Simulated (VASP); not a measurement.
# MgS (Fm-3m) in VASP: single point with r2SCAN+rVV10

Aim: the single point of MgS with r2SCAN+rVV10.

Everything below comes from runs of VASP 6.6.1. Logs are shortened: lines on timing, memory, paths and dates and some standing lists are left out, and cuts for length are marked.

### 1 The cell of the first run

The structure is cubic, space group Fm-3m (No. 225). Conventional cell: a = 5.189 Å, b = 5.189 Å, c = 5.189 Å, α = 90.00°, β = 90.00°, γ = 90.00°. Mg (site symmetry m-3m) has 6 S at 2.59 Å within 3.4 Å. Within 3.4 Å of S (site symmetry m-3m) lie 6 Mg at 2.59 Å.

### 2 Single point, r2SCAN+rVV10

File POSCAR:

```
MgS
1.0
    0.0000000000      2.5946392883      2.5946392883
    2.5946392883      0.0000000000      2.5946392883
    2.5946392883      2.5946392883      0.0000000000
Mg S
1 1
Direct
    0.0000000000      0.0000000000      0.0000000000
    0.5000000000      0.5000000000      0.5000000000
```

File INCAR.step1:

```
SYSTEM = MgS
PREC = Accurate
ENCUT = 660
ISMEAR = 0
SIGMA = 0.02
LREAL = .FALSE.
LASPH = .TRUE.
NELM = 120
NBANDS = 11
GGA = PE
ALGO = Normal
EDIFF = 1E-5
LWAVE = .TRUE.
LCHARG = .FALSE.
GGA_COMPAT = .FALSE.
```

File INCAR.step2:

```
SYSTEM = MgS
PREC = Accurate
ENCUT = 660
EDIFF = 1E-6
ISMEAR = 0
SIGMA = 0.02
LREAL = .FALSE.
LASPH = .TRUE.
NELM = 120
ALGO = Normal
ISIF = 2
LWAVE = .FALSE.
LCHARG = .FALSE.
METAGGA = R2SCAN
LMIXTAU = .TRUE.
LUSE_VDW = .TRUE.
IVDW_NL = 2
BPARAM = 11.95
CPARAM = 0.0093
NBANDS = 11
ISTART = 1
GGA_COMPAT = .FALSE.
```

File KPOINTS:

```
regular mesh
0
G
  8 8 8
  0 0 0
```

Potentials or basis: VASP PAW PBE potentials, release 64 (Mg, S).

On the command line:

```console
$ cat potpaw_PBE.64/Mg/POTCAR potpaw_PBE.64/S/POTCAR > POTCAR
$ cp INCAR.step1 INCAR
$ mpirun -np 1 vasp_std > vasp.out
$ cp INCAR.step2 INCAR
$ mpirun -np 1 vasp_std > vasp.out
```

OUTCAR:

```text
SYSTEM = MgS
   PREC = Accurate
   ENCUT = 660
   EDIFF = 1E-6
   ISMEAR = 0
   LREAL = .FALSE.
   LASPH = .TRUE.
   NELM = 120
   ISIF = 2
   METAGGA = R2SCAN
   IVDW_NL = 2
   BPARAM = 11.95
   ISTART = 1

 ion  position               nearest neighbor table
   1  0.000  0.000  0.000-   2 2.59   2 2.59   2 2.59   2 2.59   2 2.59   2 2.59
   2  0.500  0.500  0.500-   1 2.59   1 2.59   1 2.59   1 2.59   1 2.59   1 2.59

  LATTYP: Found a face centered cubic cell.
 ALAT       =     5.1892785766

  Lattice vectors:

 A1 = (   0.0000000000,   2.5946392883,   2.5946392883)
 A2 = (   2.5946392883,   0.0000000000,   2.5946392883)
 A3 = (   2.5946392883,   2.5946392883,   0.0000000000)

Analysis of symmetry for initial positions (statically):
=====================================================================
 Subroutine PRICEL returns:
 Original cell was already a primitive cell.

 Routine SETGRP: Setting up the symmetry group for a
 face centered cubic supercell.

 Subroutine GETGRP returns: Found 48 space group operations
 (whereof 48 operations were pure point group operations)
 out of a pool of 48 trial point group operations.

The static configuration has the point symmetry O_h .

Analysis of symmetry for dynamics (positions and initial velocities):
=====================================================================
 Subroutine PRICEL returns:
 Original cell was already a primitive cell.

 Routine SETGRP: Setting up the symmetry group for a
 face centered cubic supercell.

 Subroutine GETGRP returns: Found 48 space group operations
 (whereof 48 operations were pure point group operations)
 out of a pool of 48 trial point group operations.

The dynamic configuration has the point symmetry O_h .

 Subroutine INISYM returns: Found 48 space group operations
 (whereof 48 operations are pure point group operations),
 and found     1 'primitive' translations

----------------------------------------------------------------------------------------

                                     Primitive cell

  volume of cell :      34.9350

  direct lattice vectors                    reciprocal lattice vectors
     0.000000000  2.594639288  2.594639288    -0.192705014  0.192705014  0.192705014
     2.594639288  0.000000000  2.594639288     0.192705014 -0.192705014  0.192705014
     2.594639288  2.594639288  0.000000000     0.192705014  0.192705014 -0.192705014

  length of vectors
     3.669374071  3.669374071  3.669374071     0.333774875  0.333774875  0.333774875

  position of ions in fractional coordinates (direct lattice)
     0.000000000  0.000000000  0.000000000
     0.500000000  0.500000000  0.500000000

  ion indices of the primitive-cell ions
   primitive index   ion index
                 1           1
                 2           2

----------------------------------------------------------------------------------------

 KPOINTS: regular mesh

Automatic generation of k-mesh.
 Grid dimensions read from file:
 generate k-points for:    8    8    8

 Generating k-lattice:

  Cartesian coordinates                     Fractional coordinates (reciprocal lattice)
    -0.024088127  0.024088127  0.024088127     0.125000000  0.000000000  0.000000000
     0.024088127 -0.024088127  0.024088127     0.000000000  0.125000000  0.000000000
     0.024088127  0.024088127 -0.024088127     0.000000000  0.000000000  0.125000000

  Length of vectors
     0.041721859  0.041721859  0.041721859

  Shift w.r.t. Gamma in fractional coordinates (k-lattice)
     0.000000000  0.000000000  0.000000000

 Subroutine IBZKPT returns following result:
 ===========================================

 Found     29 irreducible k-points:

 Following reciprocal coordinates:
            Coordinates               Weight
  0.000000  0.000000  0.000000      1.000000
  0.125000  0.000000  0.000000      8.000000
  0.250000  0.000000  0.000000      8.000000
  0.375000  0.000000  0.000000      8.000000
  0.500000  0.000000  0.000000      4.000000
  0.125000  0.125000  0.000000      6.000000
[... 16 lines left out ...]
  0.500000  0.250000  0.125000     48.000000
 -0.375000  0.250000  0.125000     24.000000
 [... further k-points ...]
   k-points           NKPTS =     29   k-points in BZ     NKDIM =     29   number of bands    NBANDS=     11
   number of dos      NEDOS =    301   number of ions     NIONS =      2
   total plane-waves  NPLWV =  32768
   dimension x,y,z NGX =    32 NGY =   32 NGZ =   32
   dimension x,y,z NGXF=    64 NGYF=   64 NGZF=   64
   ions per type =               1   1
   NGX,Y,Z   is equivalent  to a cutoff of  14.50, 14.50, 14.50 a.u.
   NGXF,Y,Z  is equivalent  to a cutoff of  29.00, 29.00, 29.00 a.u.
 SYSTEM =  MgS
   PREC   = accura    normal or accurate (medium, high low for compatibility)
   ISTART =      1    job   : 0-new  1-cont  2-samecut
   ICHARG =      0    charge: 1-file 2-atom 10-const
   ISPIN  =      1    spin polarized calculation?
   LNONCOLLINEAR =      F non collinear calculations
   LSORBIT =      F    spin-orbit coupling
   LASPH  =      T    aspherical Exc in radial PAW
   ENCUT  =  660.0 eV  48.51 Ry    6.96 a.u.   7.69  7.69  7.69*2*pi/ulx,y,z
   NELM   =    120;   NELMIN=  2; NELMDL=  0     # of ELM steps
   EDIFF  = 0.1E-05   stopping-criterion for ELM
   LREAL  =      F    real-space projection
   EDIFFG = 0.1E-04   stopping-criterion for IOM
   NSW    =      0    number of steps for IOM
   IBRION =     -1    ionic relax: 0-MD 1-quasi-New 2-CG
   NFREE  =      0    steps in history (QN), initial steepest desc. (CG)
   ISIF   =      2    stress and relaxation
   ISYM   =      2    0-nonsym 1-usesym 2-fastsym
   POTIM  = 0.5000    time-step for ionic-motion
   TEBEG  =    0.0;   TEEND  =   0.0 temperature during run
   PSTRESS=    0.0 pullay stress
   NELECT =       8.0000    total number of electrons
   NUPDOWN=      -1.0000    fix difference up-down
   EMIN   =  10.00;   EMAX   =-10.00  energy-range for DOS
   EFERMI =   0.00;   METHOD = LEGACY
   ISMEAR =     0;   SIGMA  =   0.02  broadening in eV -4-tet -1-fermi 0-gaus
   EFERMI_NEDOS =   21; number of points for ismear=-14 and -15
   IALGO  =     38    algorithm
   IMIX   =      4    mixing-type and parameters
     AMIX     =   0.40;   BMIX     =  1.00
     AMIX_MAG =   1.60;   BMIX_MAG =  1.00
  volume/ion in A,a.u.               =      17.47       117.88
  Fermi-wavevector in a.u.,A,eV,Ry     =   1.001577  1.892707 13.648783  1.003157
  Thomas-Fermi vector in A             =   2.134009
   LORBIT       =      0    0 simple, 1 ext, 2 COOP (PROOUT), +10 PAW based schemes
   METAGGA = R2SCAN    functional components
   LHFCALC =     F    Hartree Fock is set to
   AEXX    =    0.0000 exact exchange contribution
   IVDW_NL    =     2    kernel type
   BPARAM     =11.9500
   IVDW    =     0    specifies the selected vdW correction
   LEPSILON=     F    determine dielectric tensor
   LRPA    =     F    only Hartree local field effects (RPA)
 non-spin polarized calculation
 Gauss-broadening in eV      SIGMA  =   0.02
  energy-cutoff  :      660.00
  volume of cell :       34.94
 maximum number of plane-waves:      1365
   NGX = 15   NGY = 15   NGZ = 15

 number of electron       8.0000001 magnetization

 Free energy of the ion-electron system (eV)
  ---------------------------------------------------
  ext. energy  EPLUGINS =         0.00000000
  ---------------------------------------------------
  free energy    TOTEN  =       -15.28203998 eV

  energy without entropy =      -15.28203998  energy(sigma->0) =      -15.28203998

 E-fermi :   3.7095     XC(G=0): -10.1594

 val. band max:        3.5625463005   @ k =   0.0000   0.0000   0.0000
 cond. band min:       6.9865520751   @ k =   0.5000   0.5000   0.0000
 fundamental gap:      3.4240057746
 Fermi energy:         3.7095010418

 k-point     1 :       0.0000    0.0000    0.0000
  band No.  band energies     occupation
      1      -9.6768      2.00000
      2       3.5625      2.00000
      3       3.5625      2.00000
      4       3.5625      2.00000
      5       8.2077      0.00000
      6      12.0582      0.00000
      7      12.0582      0.00000
      8      12.0582      0.00000
      9      14.4989      0.00000
     10      14.4989      0.00000
     11      17.0601      0.00000

 k-point     2 :       0.1250    0.0000    0.0000
  band No.  band energies     occupation
      1      -9.5191      2.00000
      2       2.5372      2.00000
      3       3.4546      2.00000
      4       3.4546      2.00000
      5       8.9625      0.00000
      6      11.7932      0.00000
      7      12.3253      0.00000
      8      12.3253      0.00000
      9      13.9128      0.00000
     10      13.9128      0.00000
     11      17.3712      0.00000

 k-point     3 :       0.2500    0.0000    0.0000
  band No.  band energies     occupation
      1      -9.0932      2.00000
      2       0.7306      2.00000
      3       3.2187      2.00000
      4       3.2187      2.00000
      5       9.2600      0.00000
      6      11.9742      0.00000
      7      11.9742      0.00000
      8      12.7107      0.00000
      9      14.5248      0.00000
     10      14.5248      0.00000
     11      16.5484      0.00000

 k-point     4 :       0.3750    0.0000    0.0000
  band No.  band energies     occupation
      1      -8.5746      2.00000
      2      -0.7737      2.00000
      3       3.0102      2.00000
      4       3.0102      2.00000
      5       8.9060      0.00000
      6      11.3010      0.00000
      7      11.3010      0.00000
      8      14.4458      0.00000
      9      16.1785      0.00000
     10      16.5709      0.00000
     11      16.5709      0.00000

 k-point     5 :       0.5000    0.0000    0.0000
  band No.  band energies     occupation
      1      -8.3179      2.00000
      2      -1.3776      2.00000
      3       2.9304      2.00000
      4       2.9304      2.00000
      5       8.7485      0.00000
      6      11.0493      0.00000
      7      11.0493      0.00000
      8      14.8670      0.00000
      9      16.7952      0.00000
     10      18.6785      0.00000
     11      18.6785      0.00000
[... 211 lines left out ...]
 k-point    21 :       0.5000    0.5000    0.0000
  band No.  band energies     occupation
      1      -7.9244      2.00000
      2      -0.7714      2.00000
      3       1.8082      2.00000
      4       1.8083      2.00000
      5       6.9866      0.00000
      6       8.4197      0.00000
      7      16.7523      0.00000
      8      17.0670      0.00000
      9      18.1568      0.00000
     10      18.1568      0.00000
     11      20.2028      0.00000

 k-point    22 :       0.3750    0.2500    0.1250
  band No.  band energies     occupation
      1      -8.7593      2.00000
      2       0.4554      2.00000
      3       2.0598      2.00000
      4       2.8548      2.00000
      5      10.0924      0.00000
      6      10.6072      0.00000
      7      11.3815      0.00000
      8      13.5268      0.00000
      9      14.3924      0.00000
     10      17.3713      0.00000
     11      19.6244      0.00000

 k-point    23 :       0.5000    0.2500    0.1250
  band No.  band energies     occupation
      1      -8.3208      2.00000
      2      -0.4286      2.00000
      3       1.5081      2.00000
      4       2.5326      2.00000
      5       9.8397      0.00000
      6      10.6034      0.00000
      7      12.0481      0.00000
      8      13.3398      0.00000
      9      16.0863      0.00000
     10      18.8724      0.00000
     11      19.5919      0.00000

 k-point    24 :      -0.3750    0.2500    0.1250
  band No.  band energies     occupation
      1      -8.1115      2.00000
      2      -0.8416      2.00000
      3       1.3615      2.00000
      4       2.3676      2.00000
      5       9.7774      0.00000
      6      10.3196      0.00000
      7      12.6651      0.00000
      8      13.8017      0.00000
      9      16.6919      0.00000
     10      17.9979      0.00000
     11      20.0457      0.00000

 [... further k-points ...]

------------------------ aborting loop because EDIFF is reached ----------------------------------------

  FORCE on cell =-STRESS in cart. coord.  units (eV):
  Direction    XX          YY          ZZ          XY          YZ          ZX
  --------------------------------------------------------------------------------------
  -------------------------------------------------------------------------------------
  Total       -0.0889698     -0.0889698     -0.0889698     -0.0000000     -0.0000000      0.0000000
  in kB       -4.0803003     -4.0803003     -4.0803003     -0.0000000     -0.0000000      0.0000000
  external PRESSURE =      -4.0803003 kB  Pullay stress =       0.0000000 kB

 VOLUME and BASIS-vectors are now :
 -----------------------------------------------------------------------------
  energy-cutoff  :      660.00
  volume of cell :       34.94
      direct lattice vectors                 reciprocal lattice vectors
     0.000000000  2.594639288  2.594639288    -0.192705014  0.192705014  0.192705014
     2.594639288  0.000000000  2.594639288     0.192705014 -0.192705014  0.192705014
     2.594639288  2.594639288  0.000000000     0.192705014  0.192705014 -0.192705014

 POSITION                                       TOTAL-FORCE (eV/Angst)
 -----------------------------------------------------------------------------------
      0.00000      0.00000      0.00000         0.000000     -0.000000     -0.000000
      2.59464      2.59464      2.59464        -0.000000      0.000000      0.000000
 -----------------------------------------------------------------------------------
    total drift:                               -0.000000     -0.000000      0.000000

  FREE ENERGIE OF THE ION-ELECTRON SYSTEM (eV)
  ---------------------------------------------------
  free  energy   TOTEN  =       -15.2820399792 eV

  energy  without entropy=      -15.2820399792  energy(sigma->0) =      -15.28203998
```

Wall time 2.5 min (1 thread of Intel Xeon 8481C, shared host); peak memory 0.33 GiB.

Results:

```
Free energy            : -15.2820 eV
Pressure               : -0.4 GPa
Band gap on the k mesh : 3.42 eV (least direct gap 4.65 eV)
```

Caveat: the PAW data sets were made with another functional, which shifts forces and pressure a little. A k mesh can miss the band edges.
